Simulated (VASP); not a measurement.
# Mo2H3 (Pm-3m) in VASP: notebook

Mo2H3 is run at these levels: PBE; tasks: relaxation of cell and atoms, single point.

Program: VASP 6.6.1. These are calculated values, not measurements. Logs are shortened: lines on timing, memory, paths and dates and some standing lists are left out, and cuts for length are marked.

## 1. The cell of the first run

The structure is cubic, space group Pm-3m (No. 221). The conventional cell has a = 3.903 Å, b = 3.903 Å, c = 3.903 Å, α = 90.00°, β = 90.00°, γ = 90.00°. Within 2.6 Å of H (site symmetry 4/mmm) lie 2 Mo at 1.95 Å. Mo (site symmetry m-3m) has 12 H at 2.76 Å and 8 Mo at 3.38 Å within 3.6 Å. Within 2.6 Å of Mo (site symmetry m-3m) lie 6 H at 1.95 Å.

The cell was generated, and may not be a known phase.

## 2. Relaxation of cell and atoms, PBE

File INCAR:

```
ALGO = Normal
EDIFF = 1E-7
EDIFFG = -0.04
ENCUT = 600
GGA = PE
IBRION = 2
ISIF = 3
ISMEAR = 0
LASPH = T
LCHARG = F
LREAL = F
LWAVE = F
NELM = 60
NSW = 90
PREC = Accurate
SIGMA = 0.1
```

File KPOINTS:

```
k-points
0
Gamma
  4 4 4
```

File POSCAR:

```
Mo2H3
1.0
    3.9028748800      0.0000000000      0.0000000000
    0.0000000000      3.9028748800      0.0000000000
    0.0000000000      0.0000000000      3.9028748800
H Mo
3 2
Direct
    0.5000000000      0.0000000000      0.0000000000
    0.0000000000      0.5000000000      0.0000000000
    0.0000000000      0.0000000000      0.5000000000
    0.5000000000      0.5000000000      0.5000000000
    0.0000000000      0.0000000000      0.0000000000
```

Potentials or basis: VASP PAW PBE potentials, release 64 (H, Mo_sv).

Command:

```bash
$ cat potpaw_PBE.64/H/POTCAR potpaw_PBE.64/Mo_sv/POTCAR > POTCAR
$ mpirun -np 1 vasp_std > vasp.out
```

OUTCAR:

```text
EDIFF = 1E-7
   EDIFFG = -0.04
   ENCUT = 600
   GGA = PE
   IBRION = 2
   ISIF = 3
   ISMEAR = 0
   LASPH = T
   LREAL = F
   NELM = 60
   NSW = 90
   PREC = Accurate

 ion  position               nearest neighbor table
   1  0.500  0.000  0.000-   5 1.95   5 1.95
   2  0.000  0.500  0.000-   5 1.95   5 1.95
   3  0.000  0.000  0.500-   5 1.95   5 1.95
   4  0.500  0.500  0.500-   5 3.38   5 3.38   5 3.38   5 3.38   5 3.38   5 3.38   5 3.38   5 3.38

   5  0.000  0.000  0.000-   1 1.95   2 1.95   3 1.95   3 1.95   2 1.95   1 1.95   4 3.38   4 3.38
                             4 3.38   4 3.38   4 3.38   4 3.38   4 3.38   4 3.38

  LATTYP: Found a simple cubic cell.
 ALAT       =     3.9028748800

  Lattice vectors:

 A1 = (   3.9028748800,   0.0000000000,   0.0000000000)
 A2 = (   0.0000000000,   3.9028748800,   0.0000000000)
 A3 = (   0.0000000000,   0.0000000000,   3.9028748800)

Analysis of symmetry for initial positions (statically):
=====================================================================
 Subroutine PRICEL returns:
 Original cell was already a primitive cell.

 Routine SETGRP: Setting up the symmetry group for a
 simple cubic supercell.

 Subroutine GETGRP returns: Found 48 space group operations
 (whereof 48 operations were pure point group operations)
 out of a pool of 48 trial point group operations.

The static configuration has the point symmetry O_h .

Analysis of symmetry for dynamics (positions and initial velocities):
=====================================================================
 Subroutine PRICEL returns:
 Original cell was already a primitive cell.

 Routine SETGRP: Setting up the symmetry group for a
 simple cubic supercell.

 Subroutine GETGRP returns: Found 48 space group operations
 (whereof 48 operations were pure point group operations)
 out of a pool of 48 trial point group operations.

The dynamic configuration has the point symmetry O_h .

 Subroutine INISYM returns: Found 48 space group operations
 (whereof 48 operations are pure point group operations),
 and found     1 'primitive' translations

----------------------------------------------------------------------------------------

                                     Primitive cell

  volume of cell :      59.4503

  direct lattice vectors                    reciprocal lattice vectors
     3.902874880  0.000000000  0.000000000     0.256221383  0.000000000  0.000000000
     0.000000000  3.902874880  0.000000000     0.000000000  0.256221383  0.000000000
     0.000000000  0.000000000  3.902874880     0.000000000  0.000000000  0.256221383

  length of vectors
     3.902874880  3.902874880  3.902874880     0.256221383  0.256221383  0.256221383

  position of ions in fractional coordinates (direct lattice)
     0.500000000  0.000000000  0.000000000
     0.000000000  0.500000000  0.000000000
     0.000000000  0.000000000  0.500000000
     0.500000000  0.500000000  0.500000000
     0.000000000  0.000000000  0.000000000

  ion indices of the primitive-cell ions
   primitive index   ion index
                 1           1
                 2           2
                 3           3
                 4           4
                 5           5

----------------------------------------------------------------------------------------

 KPOINTS: k-points

Automatic generation of k-mesh.
 Grid dimensions read from file:
 generate k-points for:    4    4    4

 Generating k-lattice:

  Cartesian coordinates                     Fractional coordinates (reciprocal lattice)
     0.064055346  0.000000000  0.000000000     0.250000000  0.000000000  0.000000000
     0.000000000  0.064055346  0.000000000     0.000000000  0.250000000  0.000000000
     0.000000000  0.000000000  0.064055346     0.000000000  0.000000000  0.250000000

  Length of vectors
     0.064055346  0.064055346  0.064055346

  Shift w.r.t. Gamma in fractional coordinates (k-lattice)
     0.000000000  0.000000000  0.000000000

 Subroutine IBZKPT returns following result:
 ===========================================

 Found     10 irreducible k-points:

 Following reciprocal coordinates:
            Coordinates               Weight
  0.000000  0.000000  0.000000      1.000000
  0.250000  0.000000  0.000000      6.000000
  0.500000  0.000000  0.000000      3.000000
  0.250000  0.250000  0.000000     12.000000
  0.500000  0.250000  0.000000     12.000000
  0.500000  0.500000  0.000000      3.000000
  0.250000  0.250000  0.250000      8.000000
  0.500000  0.250000  0.250000     12.000000
  0.500000  0.500000  0.250000      6.000000
  0.500000  0.500000  0.500000      1.000000
   k-points           NKPTS =     10   k-points in BZ     NKDIM =     10   number of bands    NBANDS=     19
   number of dos      NEDOS =    301   number of ions     NIONS =      5
   total plane-waves  NPLWV =  32768
   dimension x,y,z NGX =    32 NGY =   32 NGZ =   32
   dimension x,y,z NGXF=    64 NGYF=   64 NGZF=   64
   ions per type =               3   2
   NGX,Y,Z   is equivalent  to a cutoff of  13.63, 13.63, 13.63 a.u.
   NGXF,Y,Z  is equivalent  to a cutoff of  27.26, 27.26, 27.26 a.u.
 SYSTEM =  unknown system
   PREC   = accura    normal or accurate (medium, high low for compatibility)
   ISTART =      0    job   : 0-new  1-cont  2-samecut
   ICHARG =      2    charge: 1-file 2-atom 10-const
   ISPIN  =      1    spin polarized calculation?
   LNONCOLLINEAR =      F non collinear calculations
   LSORBIT =      F    spin-orbit coupling
   LASPH  =      T    aspherical Exc in radial PAW
   ENCUT  =  600.0 eV  44.10 Ry    6.64 a.u.   7.80  7.80  7.80*2*pi/ulx,y,z
   NELM   =     60;   NELMIN=  2; NELMDL= -5     # of ELM steps
   EDIFF  = 0.1E-06   stopping-criterion for ELM
   LREAL  =      F    real-space projection
   EDIFFG = -.4E-01   stopping-criterion for IOM
   NSW    =     90    number of steps for IOM
   IBRION =      2    ionic relax: 0-MD 1-quasi-New 2-CG
   NFREE  =      1    steps in history (QN), initial steepest desc. (CG)
   ISIF   =      3    stress and relaxation
   ISYM   =      2    0-nonsym 1-usesym 2-fastsym
   POTIM  = 0.5000    time-step for ionic-motion
   TEBEG  =    0.0;   TEEND  =   0.0 temperature during run
   PSTRESS=    0.0 pullay stress
   NELECT =      31.0000    total number of electrons
   NUPDOWN=      -1.0000    fix difference up-down
   EMIN   =  10.00;   EMAX   =-10.00  energy-range for DOS
   EFERMI =   0.00;   METHOD = LEGACY
   ISMEAR =     0;   SIGMA  =   0.10  broadening in eV -4-tet -1-fermi 0-gaus
   EFERMI_NEDOS =   21; number of points for ismear=-14 and -15
   IALGO  =     38    algorithm
   IMIX   =      4    mixing-type and parameters
     AMIX     =   0.40;   BMIX     =  1.00
     AMIX_MAG =   1.60;   BMIX_MAG =  1.00
  volume/ion in A,a.u.               =      11.89        80.24
  Fermi-wavevector in a.u.,A,eV,Ry     =   1.317682  2.490059 23.623620  1.736287
  Thomas-Fermi vector in A             =   2.447706
   LORBIT       =      0    0 simple, 1 ext, 2 COOP (PROOUT), +10 PAW based schemes
   GGA     = PE    functional components
   LHFCALC =     F    Hartree Fock is set to
   AEXX    =    0.0000 exact exchange contribution
   IVDW    =     0    specifies the selected vdW correction
   LEPSILON=     F    determine dielectric tensor
   LRPA    =     F    only Hartree local field effects (RPA)
 conjugate gradient relaxation of ions
 non-spin polarized calculation
 Gauss-broadening in eV      SIGMA  =   0.10
  energy-cutoff  :      600.00
  volume of cell :       59.45
 maximum number of plane-waves:      2008
 NGX is ok and might be reduce to    32

--------------------------------------- Ionic step        1  -------------------------------------------

 number of electron      30.9999996 magnetization

 Free energy of the ion-electron system (eV)
  ---------------------------------------------------
  ext. energy  EPLUGINS =         0.00000000
  ---------------------------------------------------
  free energy    TOTEN  =       -27.10957072 eV

  energy without entropy =      -27.07133044  energy(sigma->0) =      -27.09045058

 E-fermi :   5.9013     XC(G=0): -10.7646

 val. band max:        5.8938782613   @ k =   0.2500   0.2500   0.2500
 cond. band min:       5.9392566679   @ k =   0.2500   0.2500   0.0000
 fundamental gap:      0.0453784067
 Fermi energy:         5.9013072541

 k-point     1 :       0.0000    0.0000    0.0000
  band No.  band energies     occupation
      1     -55.4981      2.00000
      2     -55.3442      2.00000
      3     -29.5301      2.00000
      4     -29.5301      2.00000
      5     -29.5301      2.00000
      6     -29.3638      2.00000
[... 197 lines left out ...]
      6     -29.4242      2.00000
[... 11 lines left out ...]
     18       7.4873      0.00000
     19       7.4873      0.00000

------------------------ aborting loop because EDIFF is reached ----------------------------------------

  FORCE on cell =-STRESS in cart. coord.  units (eV):
  Direction    XX          YY          ZZ          XY          YZ          ZX
  --------------------------------------------------------------------------------------
  -------------------------------------------------------------------------------------
  Total      -11.4184503    -11.4184503    -11.4184503     -0.0000000     -0.0000000      0.0000000
  in kB     -307.7257663   -307.7257663   -307.7257663     -0.0000000     -0.0000000      0.0000000
  external PRESSURE =    -307.7257663 kB  Pullay stress =       0.0000000 kB

 VOLUME and BASIS-vectors are now :
 -----------------------------------------------------------------------------
  energy-cutoff  :      600.00
  volume of cell :       59.45
      direct lattice vectors                 reciprocal lattice vectors
     3.902874880  0.000000000  0.000000000     0.256221383  0.000000000  0.000000000
     0.000000000  3.902874880  0.000000000     0.000000000  0.256221383  0.000000000
     0.000000000  0.000000000  3.902874880     0.000000000  0.000000000  0.256221383

 POSITION                                       TOTAL-FORCE (eV/Angst)
 -----------------------------------------------------------------------------------
      1.95144      0.00000      0.00000         0.000000      0.000000      0.000000
      0.00000      1.95144      0.00000         0.000000      0.000000      0.000000
      0.00000      0.00000      1.95144         0.000000      0.000000      0.000000
      1.95144      1.95144      1.95144         0.000000      0.000000      0.000000
      0.00000      0.00000      0.00000         0.000000      0.000000      0.000000
 -----------------------------------------------------------------------------------
    total drift:                                0.000000      0.000000     -0.000000

  FREE ENERGIE OF THE ION-ELECTRON SYSTEM (eV)
  ---------------------------------------------------
  free  energy   TOTEN  =       -27.1095707224 eV

  energy  without entropy=      -27.0713304410  energy(sigma->0) =      -27.09045058

--------------------------------------- Ionic step        2  -------------------------------------------

 number of electron      30.9999999 magnetization

 Free energy of the ion-electron system (eV)
  ---------------------------------------------------
  ext. energy  EPLUGINS =         0.00000000
  ---------------------------------------------------
  free energy    TOTEN  =       -29.42104205 eV

  energy without entropy =      -29.39272336  energy(sigma->0) =      -29.40688270

 E-fermi :  10.0803     XC(G=0): -12.5041

 val. band max:       10.0787118086   @ k =   0.2500   0.2500   0.2500
 cond. band min:      10.0977782892   @ k =   0.2500   0.2500   0.0000
 fundamental gap:      0.0190664806
 Fermi energy:        10.0803384347

 k-point     1 :       0.0000    0.0000    0.0000
  band No.  band energies     occupation
      1     -51.2677      2.00000
      2     -51.0390      2.00000
      3     -25.4462      2.00000
      4     -25.4462      2.00000
      5     -25.4462      2.00000
      6     -25.0269      2.00000
[... 197 lines left out ...]
      6     -25.3484      2.00000
[... 11 lines left out ...]
     18      12.7688      0.00000
     19      12.7688      0.00000

------------------------ aborting loop because EDIFF is reached ----------------------------------------

  FORCE on cell =-STRESS in cart. coord.  units (eV):
  Direction    XX          YY          ZZ          XY          YZ          ZX
  --------------------------------------------------------------------------------------
  -------------------------------------------------------------------------------------
  Total       -0.0428736     -0.0428736     -0.0428736      0.0000000      0.0000000     -0.0000000
  in kB       -1.6399366     -1.6399366     -1.6399366      0.0000000      0.0000000     -0.0000000
  external PRESSURE =      -1.6399366 kB  Pullay stress =       0.0000000 kB

 VOLUME and BASIS-vectors are now :
 -----------------------------------------------------------------------------
  energy-cutoff  :      600.00
  volume of cell :       41.89
      direct lattice vectors                 reciprocal lattice vectors
     3.472890199 -0.000000000  0.000000000     0.287944606  0.000000000 -0.000000000
    -0.000000000  3.472890199  0.000000000     0.000000000  0.287944606  0.000000000
     0.000000000 -0.000000000  3.472890199    -0.000000000 -0.000000000  0.287944606

 POSITION                                       TOTAL-FORCE (eV/Angst)
 -----------------------------------------------------------------------------------
      1.73645     -0.00000      0.00000         0.000000      0.000000      0.000000
     -0.00000      1.73645      0.00000         0.000000      0.000000      0.000000
      0.00000     -0.00000      1.73645         0.000000      0.000000      0.000000
      1.73645      1.73645      1.73645        -0.000000     -0.000000      0.000000
      0.00000      0.00000      0.00000         0.000000      0.000000      0.000000
 -----------------------------------------------------------------------------------
    total drift:                                0.000000      0.000000     -0.000000

  FREE ENERGIE OF THE ION-ELECTRON SYSTEM (eV)
  ---------------------------------------------------
  free  energy   TOTEN  =       -29.4210420542 eV

  energy  without entropy=      -29.3927233552  energy(sigma->0) =      -29.40688270

 reached required accuracy - stopping structural energy minimisation
```

It took 27 s on 1 thread of AMD EPYC 7R13 (Zen 3), shared host; peak memory 0.16 GiB.

What came out:

```yaml
Free_energy: -29.4210 eV
Relaxed_volume: 8.38 Å³/atom
Relaxed_cell: a = 3.473 Å, b = 3.473 Å, c = 3.473 Å, α = 90.00°, β = 90.00°, γ = 90.00°
Space_group_after_relaxing_to_0.1_Å: Pm-3m (No. 221)
Energy_gained_by_relaxing: 462.3 meV/atom
Ionic_steps: 2
Pressure_after_relaxing: -0.2 GPa
Band_gap_on_the_k_mesh: zero (an odd number of electrons rules out a gap without spin polarisation)
```

The path:
```
step  energy change (eV)  largest force (eV/Å)  pressure (GPa)  volume (Å³)
   1              0.0000                0.0000          -30.77        59.45
   2             -2.3115                0.0000           -0.16        41.89
```

Final structure:
```yaml
crystal:
  lattice:
    - [3.47289, 0.00000, 0.00000]
    - [0.00000, 3.47289, 0.00000]
    - [0.00000, 0.00000, 3.47289]
  atoms:
    - { symbol: H, position: [0.50000, 0.00000, 0.00000] }
    - { symbol: H, position: [0.00000, 0.50000, 0.00000] }
    - { symbol: H, position: [0.00000, 0.00000, 0.50000] }
    - { symbol: Mo, position: [0.50000, 0.50000, 0.50000] }
    - { symbol: Mo, position: [0.00000, 0.00000, 0.00000] }
```

Caveat: the k points lie up to 0.45 Å⁻¹ apart in the final cell, too coarse for converged energies and pressures of a metal; the volume moved by over 15 % at a fixed basis, so the end points are rough; an odd number of electrons without spin polarisation forces a metal; a magnetic or distorted state may lie lower.

[end of part 1 of 2]

The gap in the log of VASP goes by the Fermi energy; the results here count the filled bands.